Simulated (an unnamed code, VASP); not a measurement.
# GaP: VASP beside the unnamed code

File POSCAR:

```
GaP
1.0
    0.0000000000      2.7069591804      2.7069591804
    2.7069591804      0.0000000000      2.7069591804
    2.7069591804      2.7069591804      0.0000000000
Ga P
1 1
Direct
    0.0000000000      0.0000000000      0.0000000000
    0.7500000000      0.7500000000      0.7500000000
```

INCAR.step1

```
SYSTEM = GaP
PREC = Accurate
ENCUT = 520
EDIFF = 1E-5
ISMEAR = -1
SIGMA = 0.05
LREAL = .FALSE.
LASPH = .TRUE.
NELM = 80
ALGO = Normal
ISIF = 2
LWAVE = .TRUE.
LCHARG = .FALSE.
NBANDS = 16
GGA = PE
```

INCAR.step2

```
SYSTEM = GaP
PREC = Accurate
ENCUT = 520
EDIFF = 1E-6
ISMEAR = -1
SIGMA = 0.05
LREAL = .FALSE.
LASPH = .TRUE.
NELM = 80
ALGO = Normal
ISIF = 2
LWAVE = .FALSE.
LCHARG = .FALSE.
GGA = B3
LHFCALC = .TRUE.
AEXX = 0.2
AGGAX = 0.72
AGGAC = 0.81
ALDAC = 0.19
PRECFOCK = Normal
NBANDS = 16
ISTART = 1
```

Contents of KPOINTS:

```
regular mesh
0
G
  4 4 4
  0 0 0
```

File input.yaml:

```yaml
crystal:
  lattice:
    - [0.0, 2.7069591804, 2.7069591804]
    - [2.7069591804, 0.0, 2.7069591804]
    - [2.7069591804, 2.7069591804, 0.0]
  atoms:
    - { symbol: Ga, position: [0.0, 0.0, 0.0] }
    - { symbol: P, position: [0.75, 0.75, 0.75] }
hamiltonian:
  xc: b3lyp
  pseudopotentials: { kind: paw }
kpoints:
  mp_grid: { grid: [4, 4, 4] }
scf:
  occupations: { method: fermi_dirac, width: 0.05 }
output:
  forces: true
  stress: true
  eigenvalues: true
  write_density: true
  write_potential: true
  elf: true
  volumetric_format: npy
```

Alike in both runs: task single point; functional B3LYP; k mesh 4 × 4 × 4; occupations fermi-dirac, width 0.05 eV; no spin polarisation.

```csv
,VASP,unnamed code
version,VASP 6.6.1,unnamed code
potentials or method,"VASP PAW PBE potentials, release 64 (Ga_d, P)",unnamed-code PAW
plane-wave cutoff (eV),520,420
valence electrons in the cell,18,18
```

```csv
,VASP,unnamed code,unnamed code less VASP
gap on the k mesh at the Fermi level (eV),2.90,2.86,-0.041
least direct gap on the mesh (eV),3.31,3.26,-0.056
pressure (GPa),6.1,6.2,+0.06
```

VASP's potentials were made for PBE, not for B3LYP.

The k mesh is coarse, so the values compare programs but aren't converged.

Time and hardware:

|  | VASP | unnamed code |
| --- | --- | --- |
| wall time | not given | 5.8 s |
| run on | 1 core | 2 threads |
| processor | Intel Xeon Platinum 8375C (Ice Lake) | AMD EPYC 7B13 (Zen 3) |
| launch command | `mpirun -np 1 vasp_std > vasp.out` | `dft run input.yaml --threads 2 --pin off --max-ram 5632MiB --backend cpu --events-out ev --progress --plain --runs-dir out` |

Each time is that of a single run on a shared host, so it is rough. A time includes anything else that the run computed. The unnamed code was a development build. These times show the scale of the cost.
